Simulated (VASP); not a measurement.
# BN (Qingsongite) (F-43m) in VASP: settings compared

BN (Qingsongite) is run at these levels: PBEsol, LDA, PBE; tasks: G0W0 quasiparticle levels.

Everything below comes from runs of VASP 6.6.1. Logs are shortened: lines on timing, memory, paths and dates and some standing lists are left out, and cuts for length are marked.

**1. The cell of the first run**

Symmetry: F-43m, No. 216, cubic system. The conventional cell has a = 3.610 Å, b = 3.610 Å, c = 3.610 Å, α = 90.00°, β = 90.00°, γ = 90.00°. B (site symmetry -43m) has 4 N at 1.56 Å within 2.1 Å. Within 2.1 Å of N (site symmetry -43m) lie 4 B at 1.56 Å.

**2. G0W0 quasiparticle levels, PBEsol**

Input file POSCAR:

```
BN
1.0
    0.0000000000      1.8048245542      1.8048245542
    1.8048245542      0.0000000000      1.8048245542
    1.8048245542      1.8048245542      0.0000000000
B N
1 1
Direct
    0.0000000000      0.0000000000      0.0000000000
    0.2500000000      0.2500000000      0.2500000000
```

Input file INCAR.step1:

```
SYSTEM = BN
ALGO     = Normal         ! electronic algorithm
EDIFF    = 1E-8           ! SCF threshold, eV
ENCUT    = 500            ! plane-wave cutoff, eV
GGA      = PS             ! functional
ISMEAR   = 0              ! smearing method
LASPH    = .TRUE.         ! aspherical terms in the spheres
LCHARG   = .FALSE.        ! write CHGCAR
LREAL    = .FALSE.        ! projectors in reciprocal space
LWAVE    = .TRUE.         ! write WAVECAR
NELM     = 60             ! most SCF steps
PREC     = Accurate       ! precision mode
SIGMA    = 0.01           ! smearing width, eV
```

Input file INCAR.step2:

```
SYSTEM = BN
ALGO     = Exact          ! electronic algorithm
EDIFF    = 1E-8           ! SCF threshold, eV
ENCUT    = 500            ! plane-wave cutoff, eV
GGA      = PS             ! functional
ISMEAR   = 0              ! smearing method
ISTART   = 1            
LASPH    = .TRUE.         ! aspherical terms in the spheres
LCHARG   = .FALSE.        ! write CHGCAR
LOPTICS  = .TRUE.         ! frequency-dependent dielectric function
LREAL    = .FALSE.        ! projectors in reciprocal space
LWAVE    = .TRUE.         ! write WAVECAR
NBANDS   = 34             ! bands
NELM     = 1              ! most SCF steps
PREC     = Accurate       ! precision mode
SIGMA    = 0.01           ! smearing width, eV
```

Input file INCAR.step3:

```
SYSTEM = BN
ALGO     = EVGW0          ! electronic algorithm
EDIFF    = 1E-8           ! SCF threshold, eV
ENCUT    = 500            ! plane-wave cutoff, eV
ENCUTGW  = 60             ! cutoff of the response function
GGA      = PS             ! functional
ISMEAR   = 0              ! smearing method
ISTART   = 1            
LASPH    = .TRUE.         ! aspherical terms in the spheres
LCHARG   = .FALSE.        ! write CHGCAR
LREAL    = .FALSE.        ! projectors in reciprocal space
LWAVE    = .FALSE.        ! write WAVECAR
NBANDS   = 34             ! bands
NBANDSGW = 12           
NELMGW   = 1            
NOMEGA   = 48             ! frequency points
PREC     = Accurate       ! precision mode
PRECFOCK = Fast         
SIGMA    = 0.01           ! smearing width, eV
```

Input file KPOINTS:

```
k-points
0
G
  4 4 4
  0 0 0
```

Potentials or basis: VASP PAW PBE potentials, release 64 (B_GW, N_GW).

Run with:

```
$ cat potpaw_PBE.64/B_GW/POTCAR potpaw_PBE.64/N_GW/POTCAR > POTCAR
$ cp INCAR.step1 INCAR
$ mpirun -np 1 vasp_std > vasp.out
$ cp INCAR.step2 INCAR
$ mpirun -np 1 vasp_std > vasp.out
$ cp INCAR.step3 INCAR
$ mpirun -np 1 vasp_std > vasp.out
```

OUTCAR:

```text
SYSTEM = BN
   EDIFF = 1E-8
   ENCUT = 500
   ENCUTGW = 60
   GGA = PS
   ISMEAR = 0
   ISTART = 1
   LASPH = .TRUE.
   LREAL = .FALSE.
   NELMGW = 1
   PREC = Accurate
   PRECFOCK = Fast

 ion  position               nearest neighbor table
   1  0.000  0.000  0.000-   2 1.56   2 1.56   2 1.56   2 1.56
   2  0.250  0.250  0.250-   1 1.56   1 1.56   1 1.56   1 1.56

  LATTYP: Found a face centered cubic cell.
 ALAT       =     3.6096491084

  Lattice vectors:

 A1 = (   0.0000000000,   1.8048245542,   1.8048245542)
 A2 = (   1.8048245542,   0.0000000000,   1.8048245542)
 A3 = (   1.8048245542,   1.8048245542,   0.0000000000)

Analysis of symmetry for initial positions (statically):
=====================================================================
 Subroutine PRICEL returns:
 Original cell was already a primitive cell.

 Routine SETGRP: Setting up the symmetry group for a
 face centered cubic supercell.

 Subroutine GETGRP returns: Found 24 space group operations
 (whereof 24 operations were pure point group operations)
 out of a pool of 48 trial point group operations.

The static configuration has the point symmetry T_d .

Analysis of symmetry for dynamics (positions and initial velocities):
=====================================================================
 Subroutine PRICEL returns:
 Original cell was already a primitive cell.

 Routine SETGRP: Setting up the symmetry group for a
 face centered cubic supercell.

 Subroutine GETGRP returns: Found 24 space group operations
 (whereof 24 operations were pure point group operations)
 out of a pool of 48 trial point group operations.

The dynamic configuration has the point symmetry T_d .

 Subroutine INISYM returns: Found 24 space group operations
 (whereof 24 operations are pure point group operations),
 and found     1 'primitive' translations

----------------------------------------------------------------------------------------

                                     Primitive cell

  volume of cell :      11.7580

  direct lattice vectors                    reciprocal lattice vectors
     0.000000000  1.804824554  1.804824554    -0.277035238  0.277035238  0.277035238
     1.804824554  0.000000000  1.804824554     0.277035238 -0.277035238  0.277035238
     1.804824554  1.804824554  0.000000000     0.277035238  0.277035238 -0.277035238

  length of vectors
     2.552407362  2.552407362  2.552407362     0.479839108  0.479839108  0.479839108

  position of ions in fractional coordinates (direct lattice)
     0.000000000  0.000000000  0.000000000
     0.250000000  0.250000000  0.250000000

  ion indices of the primitive-cell ions
   primitive index   ion index
                 1           1
                 2           2

----------------------------------------------------------------------------------------

 KPOINTS: k-points

Automatic generation of k-mesh.
 Grid dimensions read from file:
 generate k-points for:    4    4    4

 Generating k-lattice:

  Cartesian coordinates                     Fractional coordinates (reciprocal lattice)
    -0.069258810  0.069258810  0.069258810     0.250000000  0.000000000  0.000000000
     0.069258810 -0.069258810  0.069258810     0.000000000  0.250000000  0.000000000
     0.069258810  0.069258810 -0.069258810     0.000000000  0.000000000  0.250000000

  Length of vectors
     0.119959777  0.119959777  0.119959777

  Shift w.r.t. Gamma in fractional coordinates (k-lattice)
     0.000000000  0.000000000  0.000000000

 Subroutine IBZKPT returns following result:
 ===========================================

 Found      8 irreducible k-points:

 Following reciprocal coordinates:
            Coordinates               Weight
  0.000000  0.000000  0.000000      1.000000
  0.250000  0.000000  0.000000      8.000000
  0.500000  0.000000  0.000000      4.000000
  0.250000  0.250000  0.000000      6.000000
  0.500000  0.250000  0.000000     24.000000
 -0.250000  0.250000  0.000000     12.000000
  0.500000  0.500000  0.000000      3.000000
 -0.250000  0.500000  0.250000      6.000000
   k-points           NKPTS =      8   k-points in BZ     NKDIM =     64   number of bands    NBANDS=     34
   number of dos      NEDOS =    301   number of ions     NIONS =      2
   total plane-waves  NPLWV =   8000
   dimension x,y,z NGX =    20 NGY =   20 NGZ =   20
   dimension x,y,z NGXF=    40 NGYF=   40 NGZF=   40
   ions per type =               1   1
   NGX,Y,Z   is equivalent  to a cutoff of  13.03, 13.03, 13.03 a.u.
   NGXF,Y,Z  is equivalent  to a cutoff of  26.05, 26.05, 26.05 a.u.
 SYSTEM =  BN
   PREC   = accura    normal or accurate (medium, high low for compatibility)
   ISTART =      1    job   : 0-new  1-cont  2-samecut
   ICHARG =      0    charge: 1-file 2-atom 10-const
   ISPIN  =      1    spin polarized calculation?
   LNONCOLLINEAR =      F non collinear calculations
   LSORBIT =      F    spin-orbit coupling
   LASPH  =      T    aspherical Exc in radial PAW
   ENCUT  =  500.0 eV  36.75 Ry    6.06 a.u.   4.65  4.65  4.65*2*pi/ulx,y,z
   NELM   =     60;   NELMIN=  2; NELMDL=  0     # of ELM steps
   EDIFF  = 0.1E-07   stopping-criterion for ELM
   LREAL  =      F    real-space projection
   EDIFFG = 0.1E-06   stopping-criterion for IOM
   NSW    =      0    number of steps for IOM
   IBRION =     -1    ionic relax: 0-MD 1-quasi-New 2-CG
   NFREE  =      0    steps in history (QN), initial steepest desc. (CG)
   ISIF   =      0    stress and relaxation
   ISYM   =      3    0-nonsym 1-usesym 2-fastsym
   POTIM  = 0.5000    time-step for ionic-motion
   TEBEG  =    0.0;   TEEND  =   0.0 temperature during run
   PSTRESS=    0.0 pullay stress
   NELECT =       8.0000    total number of electrons
   NUPDOWN=      -1.0000    fix difference up-down
   EMIN   =  10.00;   EMAX   =-10.00  energy-range for DOS
   EFERMI =   0.00;   METHOD = LEGACY
   ISMEAR =     0;   SIGMA  =   0.01  broadening in eV -4-tet -1-fermi 0-gaus
   EFERMI_NEDOS =   21; number of points for ismear=-14 and -15
   IALGO  =     38    algorithm
   IMIX   =      4    mixing-type and parameters
     AMIX     =   0.40;   BMIX     =  1.00
     AMIX_MAG =   1.60;   BMIX_MAG =  1.00
  volume/ion in A,a.u.               =       5.88        39.67
  Fermi-wavevector in a.u.,A,eV,Ry     =   1.439881  2.720980 28.208365  2.073256
  Thomas-Fermi vector in A             =   2.558687
   LORBIT       =      0    0 simple, 1 ext, 2 COOP (PROOUT), +10 PAW based schemes
   GGA     = PS    functional components
   LHFCALC =     T    Hartree Fock is set to
   PRECFOCK=fast      Normal, Fast or Accurate (Low or Medium for compatibility)
   ENCUT4O =  -1.0   cutoff for four orbital integrals eV
   NKREDX  =     1    reduce k-point grid by
   NKREDY  =     1    reduce k-point grid by
   NKREDZ  =     1    reduce k-point grid by
   AEXX    =    1.0000 exact exchange contribution
   HFSCREEN=    0.0000 screening length (either q_TF or 0.3 A-1)
   HFSCREENC=   0.0000 screening length for correlation (either q_TF or 0.3 A-1)
   ENCUTFOCK=  -1.0 apply spherical cutoff to Coloumb kernel
   IVDW    =     0    specifies the selected vdW correction
   LEPSILON=     F    determine dielectric tensor
   LRPA    =     F    only Hartree local field effects (RPA)
   LRPAFORCE           =     F    calculate RPA forces
   ENCUTGW             =  60.0    cutoff for response function in eV
   ENCUTGWSOFT         =  48.0    soft cutoff for Coulomb kernel in GW response function in eV
   ENCUTLF             =  -1.0    cutoff for local field effects
   NELMGW              =     1    number of iterations in solving QP/BSE equation
   NELMHF              =     1    number of iterations in the inner HF iteration
   NKREDLFX            =     1    NKREDLFY  =   1   NKREDLFZ  =   1
 non-spin polarized calculation
 Gauss-broadening in eV      SIGMA  =   0.01
  energy-cutoff  :      500.00
  volume of cell :       11.76
 maximum number of plane-waves:       308
 NGX is ok and might be reduce to    20
  NGX = 12; NGY = 12; NGZ = 12
   NGX =  9   NGY =  9   NGZ =  9
 maximum number of plane-waves:        15
 NGX is ok and might be reduce to    10

 QP shifts <psi_nk| G(iteration)W_0 |psi_nk>: iteration 1
 for sc-GW calculations column KS-energies equals QP-energies in previous step
 and V_xc(KS)=  KS-energies - (<T + V_ion + V_H > + <T+V_H+V_ion>^1  + <V_x>^1)

 k-point   1 :       0.0000    0.0000    0.0000
  band No.  KS-energies  QP-energies   sigma(KS)   V_xc(KS)     V^pw_x(r,r')   Z            occupation Imag(sigma)

      1     -12.8123     -14.4127     -17.5064     -15.4434     -26.4320       0.7757       2.0000       1.4307
      2       7.5108       7.2486     -18.5218     -18.2054     -22.0485       0.8289       2.0000       0.1065
      3       7.5108       7.2486     -18.5218     -18.2054     -22.0485       0.8289       2.0000       0.1065
      4       7.5108       7.2486     -18.5218     -18.2054     -22.0485       0.8289       2.0000       0.1065
      5      16.2676      17.9590     -11.8293     -13.8572      -6.9074       0.8341       0.0000      -0.1220
      6      16.2676      17.9590     -11.8293     -13.8572      -6.9074       0.8341       0.0000      -0.1220
      7      16.2676      17.9590     -11.8293     -13.8572      -6.9074       0.8341       0.0000      -0.1220
      8      17.8409      19.1870     -13.8279     -15.4714      -8.2634       0.8190       0.0000      -0.1503
      9      32.0761      33.0611     -10.4956     -11.7255      -3.2994       0.8009       0.0000      -0.5897
     10      35.2446      36.7280     -11.6348     -13.4274      -5.4415       0.8276       0.0000      -0.5807
     11      35.2446      36.7280     -11.6348     -13.4274      -5.4415       0.8276       0.0000      -0.5807
     12      35.6476      36.7462     -10.1062     -11.4194      -3.0549       0.8365       0.0000      -1.0323

 k-point   2 :       0.2500    0.0000    0.0000
  band No.  KS-energies  QP-energies   sigma(KS)   V_xc(KS)     V^pw_x(r,r')   Z            occupation Imag(sigma)
[... 97 lines left out ...]
      1      -6.8012      -8.2116     -19.2702     -17.4189     -26.9076       0.7618       2.0000       0.6183
      2      -0.1308      -1.2117     -17.0951     -15.7281     -22.2630       0.7908       2.0000       0.2168
      3       0.4082      -0.5104     -16.5816     -15.4340     -21.1929       0.8005       2.0000       0.1922
      4       0.8673       0.0189     -16.1463     -15.0918     -20.3983       0.8046       2.0000       0.1741
      5      16.9611      18.5042     -12.9940     -14.8501      -8.2551       0.8314       0.0000      -0.1288
      6      20.8043      22.5396     -12.2596     -14.3999      -6.1519       0.8108       0.0000      -0.1957
      7      21.8453      23.3100     -10.8092     -12.5744      -5.2183       0.8298       0.0000      -0.1640
      8      22.2276      24.2979     -13.9057     -16.4926      -7.9637       0.8003       0.0000      -0.2045
      9      26.7674      29.0371     -13.5923     -16.4791      -6.8101       0.7862       0.0000      -0.3431
     10      33.0871      35.0910     -11.6342     -14.1517      -4.3474       0.7960       0.0000      -0.6896
     11      36.8890      38.4070     -11.3810     -13.2241      -4.2669       0.8236       0.0000      -0.9337
     12      40.7943      42.5000     -11.0021     -13.0790      -3.7516       0.8213       0.0000      -1.0953
```

Run time: 13 s. Hardware: 1 thread of Intel Xeon 6975P-C, shared host; peak memory 0.13 GiB.

Results:

- Band gap on the k mesh, mean-field level: 4.26 eV, indirect (least direct gap 8.76 eV)
- Quasiparticle gap: 5.46 eV
- Least direct quasiparticle gap: 10.71 eV

Caveat: the k points lie up to 0.75 Å⁻¹ apart; bands, screening cutoff and mesh are small and nothing is extrapolated, so the quasiparticle values aren't converged. A k mesh can miss the band edges.

[end of part 1 of 3]
